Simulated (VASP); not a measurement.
# Cr (Im-3m) in VASP: further runs, part 2 of 2

VASP 6.6.1. Earlier steps stand in the parts before.

## (3) Single point, PBEsol (10.81 Å³/atom)

This run uses another cell than the first one, of 10.81 Å³/atom.

Input file INCAR:

```
SYSTEM = Cr
PREC     = Accurate       ! precision mode
ENCUT    = 500            ! plane-wave cutoff, eV
EDIFF    = 1E-6           ! SCF threshold, eV
ISMEAR   = 0              ! smearing method
SIGMA    = 0.1            ! smearing width, eV
LREAL    = .False.        ! projectors in reciprocal space
LASPH    = .True.         ! aspherical terms in the spheres
NELM     = 120            ! most SCF steps
ALGO     = Normal         ! electronic algorithm
ISIF     = 2              ! what is computed and relaxed
LWAVE    = .False.        ! write WAVECAR
LCHARG   = .False.        ! write CHGCAR
GGA      = PS             ! functional
NBANDS   = 19             ! bands
GGA_COMPAT= .False.
```

Input file KPOINTS:

```
regular mesh
0
Gamma
  14 14 14
  0 0 0
```

Input file POSCAR:

```
Cr
1.0
    2.7859613478      0.0000000000      0.0000000000
    0.0000000000      2.7859613478      0.0000000000
    0.0000000000      0.0000000000      2.7859613478
Cr
2
Direct
    0.0000000000      0.0000000000      0.0000000000
    0.5000000000      0.5000000000      0.5000000000
```

Potentials or basis: VASP PAW PBE potentials, release 64 (Cr_pv).

Command:

```sh
cat potpaw_PBE.64/Cr_pv/POTCAR > POTCAR
mpirun -np 1 vasp_std > vasp.out
```

OUTCAR:

```text
SYSTEM = Cr
   PREC = Accurate
   ENCUT = 500
   EDIFF = 1E-6
   ISMEAR = 0
   LREAL = .False.
   LASPH = .True.
   NELM = 120
   ISIF = 2
   GGA = PS

 ion  position               nearest neighbor table
   1  0.000  0.000  0.000-   2 2.41   2 2.41   2 2.41   2 2.41   2 2.41   2 2.41   2 2.41   2 2.41

   2  0.500  0.500  0.500-   1 2.41   1 2.41   1 2.41   1 2.41   1 2.41   1 2.41   1 2.41   1 2.41

  LATTYP: Found a simple cubic cell.
 ALAT       =     2.7859613478

  Lattice vectors:

 A1 = (   2.7859613478,   0.0000000000,   0.0000000000)
 A2 = (   0.0000000000,   2.7859613478,   0.0000000000)
 A3 = (   0.0000000000,   0.0000000000,   2.7859613478)

Analysis of symmetry for initial positions (statically):
=====================================================================
 Subroutine PRICEL returns following result:

  LATTYP: Found a body centered cubic cell.
 ALAT       =     2.7859613478

  Lattice vectors:

 A1 = (   1.3929806739,   1.3929806739,  -1.3929806739)
 A2 = (  -1.3929806739,   1.3929806739,   1.3929806739)
 A3 = (   1.3929806739,  -1.3929806739,   1.3929806739)

[... 175 lines left out ...]
  free energy    TOTEN  =       -20.47291775 eV

  energy without entropy =      -20.46604439  energy(sigma->0) =      -20.46948107

 E-fermi :  11.8275     XC(G=0): -14.2274

 val. band max:       11.8267549132   @ k =   0.2143   0.2143   0.0000
 cond. band min:      11.8319224042   @ k =   0.4286   0.1429   0.0000
 fundamental gap:      0.0051674910
 Fermi energy:        11.8274720576

 k-point     1 :       0.0000    0.0000    0.0000
  band No.  band energies     occupation
      1     -31.4700      2.00000
      2     -31.4700      2.00000
      3     -31.4700      2.00000
      4     -30.6948      2.00000
      5     -30.6948      2.00000
      6     -30.6948      2.00000
[... 505 lines left out ...]
      6     -30.7443      2.00000
[... 11 lines left out ...]
     18      17.1718      0.00000
     19      18.9163      0.00000

 [... further k-points ...]

------------------------ aborting loop because EDIFF is reached ----------------------------------------

  FORCE on cell =-STRESS in cart. coord.  units (eV):
  Direction    XX          YY          ZZ          XY          YZ          ZX
  --------------------------------------------------------------------------------------
  -------------------------------------------------------------------------------------
  Total        1.1574775      1.1574775      1.1574775     -0.0000000     -0.0000000      0.0000000
  in kB       85.7625855     85.7625855     85.7625855     -0.0000000     -0.0000000      0.0000000
  external PRESSURE =      85.7625855 kB  Pullay stress =       0.0000000 kB

 VOLUME and BASIS-vectors are now :
 -----------------------------------------------------------------------------
  energy-cutoff  :      500.00
  volume of cell :       21.62
      direct lattice vectors                 reciprocal lattice vectors
     2.785961348  0.000000000  0.000000000     0.358942525  0.000000000  0.000000000
     0.000000000  2.785961348  0.000000000     0.000000000  0.358942525  0.000000000
     0.000000000  0.000000000  2.785961348     0.000000000  0.000000000  0.358942525

 POSITION                                       TOTAL-FORCE (eV/Angst)
 -----------------------------------------------------------------------------------
      0.00000      0.00000      0.00000         0.000000      0.000000      0.000000
      1.39298      1.39298      1.39298        -0.000000     -0.000000     -0.000000
 -----------------------------------------------------------------------------------
    total drift:                               -0.000000      0.000000      0.000000

  FREE ENERGIE OF THE ION-ELECTRON SYSTEM (eV)
  ---------------------------------------------------
  free  energy   TOTEN  =       -20.4729177545 eV

  energy  without entropy=      -20.4660443910  energy(sigma->0) =      -20.46948107
```

stdout:

```text
POSCAR found type information on POSCAR Cr
 POSCAR found :  1 types and       2 ions
 scaLAPACK will be used
 -----------------------------------------------------------------------------
|                                                                             |
|                                                                             |
|     You enforced a specific xc type in the INCAR file but a different       |
|     I HOPE YOU KNOW WHAT YOU ARE DOING!                                     |
|                                                                             |
 -----------------------------------------------------------------------------

 LDA part: xc-table for (Slater+PW92), standard interpolation
 POSCAR, INCAR and KPOINTS ok, starting setup
 FFT: planning ... GRIDC
 FFT: planning ... GRID_SOFT
 FFT: planning ... GRID
 WAVECAR not read
 entering main loop
```

Run time: 26 s. Hardware: 1 thread of Intel Xeon 8481C, shared host; peak memory 0.15 GiB.

Results:

| Item | Value |
| --- | --- |
| Free energy | -20.4729 eV |
| Pressure | 8.6 GPa |
| Band gap on the k mesh | zero (bands 12 and 13 overlap by 1.68 eV) |

Levels at points of the mesh, in eV from the Fermi level:
```csv
k point,band 9,band 10,band 11,band 12,band 13,band 14,band 15,band 16
"(0.00, 0.00, 0.00)",-4.81,-1.04,-1.04,-1.04,1.17,1.17,2.67,2.67
"(0.50, 0.00, 0.00)",-2.09,-2.09,-0.48,-0.48,-0.48,-0.48,0.71,0.71
"(0.50, 0.50, 0.00)",-2.74,-2.74,1.20,1.20,1.26,1.26,1.56,1.56
"(0.50, 0.50, 0.50)",-2.53,-2.53,-2.53,-2.53,1.63,1.63,1.63,1.63
```

Caveat: the cell stands under pressure; the PAW data sets were made with another functional, which shifts forces and pressure a little; the run has no spin polarisation. Spin polarisation is off, so any magnetic state and its effect on volume and gap are missing.

## (4) Single point, PBEsol (10.48 Å³/atom)

This run uses another cell than the first one, of 10.48 Å³/atom.

Input file INCAR:

```
SYSTEM = Cr
PREC = Accurate ; ENCUT = 500
EDIFF = 1E-6 ; ISMEAR = 0
SIGMA = 0.1 ; LREAL = .False.
LASPH = .True. ; NELM = 120
ALGO = Normal ; ISIF = 2
LWAVE = .False. ; LCHARG = .False.
GGA = PS ; NBANDS = 19
GGA_COMPAT = .False.
```

KPOINTS is that of step 3.

Input file POSCAR:

```
Cr
1.0
    2.7569388066      0.0000000000      0.0000000000
    0.0000000000      2.7569388066      0.0000000000
    0.0000000000      0.0000000000      2.7569388066
Cr
2
Direct
    0.0000000000      0.0000000000      0.0000000000
    0.5000000000      0.5000000000      0.5000000000
```

Potentials or basis: VASP PAW PBE potentials, release 64 (Cr_pv).

Command:

```sh
cat potpaw_PBE.64/Cr_pv/POTCAR > POTCAR
mpirun -np 1 vasp_std > vasp.out
```

OUTCAR:

```text
SYSTEM = Cr
   PREC = Accurate
   ENCUT = 500
   EDIFF = 1E-6
   ISMEAR = 0
   LREAL = .False.
   LASPH = .True.
   NELM = 120
   ISIF = 2
   GGA = PS

 ion  position               nearest neighbor table
   1  0.000  0.000  0.000-   2 2.39   2 2.39   2 2.39   2 2.39   2 2.39   2 2.39   2 2.39   2 2.39

   2  0.500  0.500  0.500-   1 2.39   1 2.39   1 2.39   1 2.39   1 2.39   1 2.39   1 2.39   1 2.39

  LATTYP: Found a simple cubic cell.
 ALAT       =     2.7569388066

  Lattice vectors:

 A1 = (   2.7569388066,   0.0000000000,   0.0000000000)
[... 733 lines left out ...]

  FORCE on cell =-STRESS in cart. coord.  units (eV):
  Direction    XX          YY          ZZ          XY          YZ          ZX
  --------------------------------------------------------------------------------------
  -------------------------------------------------------------------------------------
  Total        2.5364714      2.5364714      2.5364714      0.0000000      0.0000000      0.0000000
  in kB      193.9363273    193.9363273    193.9363273      0.0000000      0.0000000      0.0000000
  external PRESSURE =     193.9363273 kB  Pullay stress =       0.0000000 kB

 VOLUME and BASIS-vectors are now :
 -----------------------------------------------------------------------------
  energy-cutoff  :      500.00
  volume of cell :       20.95
      direct lattice vectors                 reciprocal lattice vectors
     2.756938807  0.000000000  0.000000000     0.362721145  0.000000000  0.000000000
     0.000000000  2.756938807  0.000000000     0.000000000  0.362721145  0.000000000
     0.000000000  0.000000000  2.756938807     0.000000000  0.000000000  0.362721145

 POSITION                                       TOTAL-FORCE (eV/Angst)
 -----------------------------------------------------------------------------------
      0.00000      0.00000      0.00000        -0.000000     -0.000000     -0.000000
      1.37847      1.37847      1.37847         0.000000      0.000000      0.000000
 -----------------------------------------------------------------------------------
    total drift:                               -0.000000      0.000000     -0.000000

  FREE ENERGIE OF THE ION-ELECTRON SYSTEM (eV)
  ---------------------------------------------------
  free  energy   TOTEN  =       -20.4144246053 eV

  energy  without entropy=      -20.4075728217  energy(sigma->0) =      -20.41099871
```

OSZICAR:

```text
N       E                     dE             d eps       ncg     rms          rms(c)
DAV:   1     0.231479688944E+03    0.23148E+03   -0.13393E+04  4576   0.154E+03
DAV:   2    -0.160438981332E+02   -0.24752E+03   -0.24203E+03  4622   0.434E+02
DAV:   3    -0.237425762418E+02   -0.76987E+01   -0.76228E+01  4851   0.920E+01
DAV:   4    -0.238531816709E+02   -0.11061E+00   -0.11040E+00  6155   0.996E+00
DAV:   5    -0.238548599734E+02   -0.16783E-02   -0.16768E-02  4952   0.117E+00    0.220E+01
DAV:   6    -0.204837172689E+02    0.33711E+01   -0.13898E+01  4695   0.439E+01    0.238E+00
DAV:   7    -0.204411848246E+02    0.42532E-01   -0.18669E-01  4979   0.385E+00    0.142E+00
DAV:   8    -0.204144968021E+02    0.26688E-01   -0.13407E-02  6053   0.148E+00    0.163E-01
DAV:   9    -0.204144255898E+02    0.71212E-04   -0.82882E-04  5223   0.239E-01    0.607E-02
DAV:  10    -0.204144258268E+02   -0.23701E-06   -0.34316E-05  5509   0.482E-02    0.105E-02
DAV:  11    -0.204144245409E+02    0.12858E-05   -0.79466E-06  4877   0.325E-02    0.187E-03
DAV:  12    -0.204144246053E+02   -0.64407E-07   -0.96679E-08  2682   0.386E-03
   1 F= -.20414425E+02 E0= -.20410999E+02  d E =-.685178E-02
```

stdout:

```text
POSCAR found type information on POSCAR Cr
 POSCAR found :  1 types and       2 ions
 scaLAPACK will be used
 -----------------------------------------------------------------------------
|                                                                             |
|                                                                             |
|     You enforced a specific xc type in the INCAR file but a different       |
|     I HOPE YOU KNOW WHAT YOU ARE DOING!                                     |
|                                                                             |
 -----------------------------------------------------------------------------

 LDA part: xc-table for (Slater+PW92), standard interpolation
 POSCAR, INCAR and KPOINTS ok, starting setup
 FFT: planning ... GRIDC
 FFT: planning ... GRID_SOFT
 FFT: planning ... GRID
 WAVECAR not read
 entering main loop
```

It took 40 s on 1 thread of Intel Xeon (Emerald Rapids), shared host; peak memory 0.15 GiB.

What came out:

- Free energy: -20.4144 eV
- Pressure: 19.4 GPa
- Band gap on the k mesh: zero (bands 12 and 13 overlap by 1.76 eV)

Levels at points of the mesh, in eV from the Fermi level:
| k point | band 9 | band 10 | band 11 | band 12 | band 13 | band 14 | band 15 | band 16 |
| --- | --- | --- | --- | --- | --- | --- | --- | --- |
| (0.00, 0.00, 0.00) | -5.03 | -1.08 | -1.08 | -1.08 | 1.22 | 1.22 | 2.79 | 2.79 |
| (0.50, 0.00, 0.00) | -2.21 | -2.21 | -0.50 | -0.50 | -0.50 | -0.50 | 0.73 | 0.73 |
| (0.50, 0.50, 0.00) | -2.86 | -2.86 | 1.26 | 1.26 | 1.36 | 1.36 | 1.63 | 1.63 |
| (0.50, 0.50, 0.50) | -2.61 | -2.61 | -2.61 | -2.61 | 1.70 | 1.70 | 1.70 | 1.70 |

Caveat: the cell stands under pressure; the PAW data sets were made with another functional, which shifts forces and pressure a little; the run has no spin polarisation.

## (5) The runs side by side

| cell | gap on the mesh (eV) | pressure (GPa) |
| --- | --- | --- |
| a = 2.727 Å, 2 atoms | none | 32.1 |
| a = 2.786 Å, 2 atoms | none | 8.6 |
| a = 2.757 Å, 2 atoms | none | 19.4 |

Alike in all rows: task single point; level PBEsol; potentials or basis VASP PAW PBE potentials, release 64 (Cr_pv); no spin polarisation; k mesh 14 × 14 × 14; cutoff (eV) 500; smearing gaussian 0.1 eV.

Caveats: the cell stands under pressure; the PAW data sets were made with another functional, which shifts forces and pressure a little; the run has no spin polarisation.

Absolute energies hang on the potentials; compare differences alone.
